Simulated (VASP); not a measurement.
**InP: single point with LDA**

The system is InP.

```
CELL_PARAMETERS angstrom
0.01465 2.93050 2.93050
2.94515 0.00000 2.94515
2.93050 2.93050 0.01465
ATOMIC_POSITIONS crystal
In 0.00000 0.00000 0.00000
P 0.75000 0.75000 0.75000
```

This cell differs from its parent crystal: strain +0.0100 x Voigt [0, 0, 0, 0, 1, 0].

```
Program                : VASP 6.6.1
Task                   : single point
Functional             : LDA
Potentials or basis    : VASP PAW LDA potentials, release 64 (In_d, P)
Cutoff                 : 500 eV
k mesh                 : 4 × 4 × 4
Occupations            : gaussian, width 0.05 eV
Spin                   : no spin polarisation
Dipole correction      : no
Further INCAR settings : ALGO = Normal; EDIFF = 1e-06; NBANDS = 16
```

The pressure is -1.0 GPa and the largest force is 0.074 eV/Å. The band gap on the k mesh is 0.47 eV, direct.

Forces on the atoms (eV/Å):
```
In   0.000 -0.074  0.000
P    0.000  0.074  0.000
```

Stress tensor (GPa, compression positive):
```
-1.00  0.00 -0.67
 0.00 -1.00  0.00
-0.67  0.00 -1.00
```

Levels at points of the mesh, in eV from the valence-band top:
| k point | band 5 | band 6 | band 7 | band 8 | band 9 | band 10 | band 11 | band 12 | band 13 | band 14 |
| --- | --- | --- | --- | --- | --- | --- | --- | --- | --- | --- |
| (0.00, 0.00, 0.00) | -14.10 | -11.57 | -0.03 | -0.02 | 0.00 | 0.47 | 3.85 | 3.91 | 3.98 | 8.23 |
| (0.50, 0.00, 0.00) | -14.09 | -9.79 | -5.88 | -1.03 | -1.03 | 1.25 | 4.60 | 4.67 | 6.85 | 9.20 |
| (0.00, 0.50, 0.00) | -14.09 | -9.83 | -5.87 | -0.99 | -0.99 | 1.32 | 4.64 | 4.71 | 6.85 | 9.19 |
| (0.50, 0.50, 0.00) | -14.07 | -9.13 | -5.90 | -2.39 | -2.39 | 1.54 | 2.08 | 8.95 | 9.39 | 9.41 |
| (0.50, 0.00, 0.50) | -14.07 | -9.13 | -5.90 | -2.43 | -2.34 | 1.54 | 2.09 | 8.97 | 9.39 | 9.40 |

Wall time 8 s on 1 thread of Intel(R) Xeon(R) 6975P-C (Granite Rapids), with other jobs on the host, peak memory 0.15 GiB.

Caveat: the k points lie up to 0.47 Å⁻¹ apart; the cell differs from its parent crystal (strain +0.0100 x Voigt [0, 0, 0, 0, 1, 0]); spin-orbit coupling is left out, which moves the levels of the heavy elements.
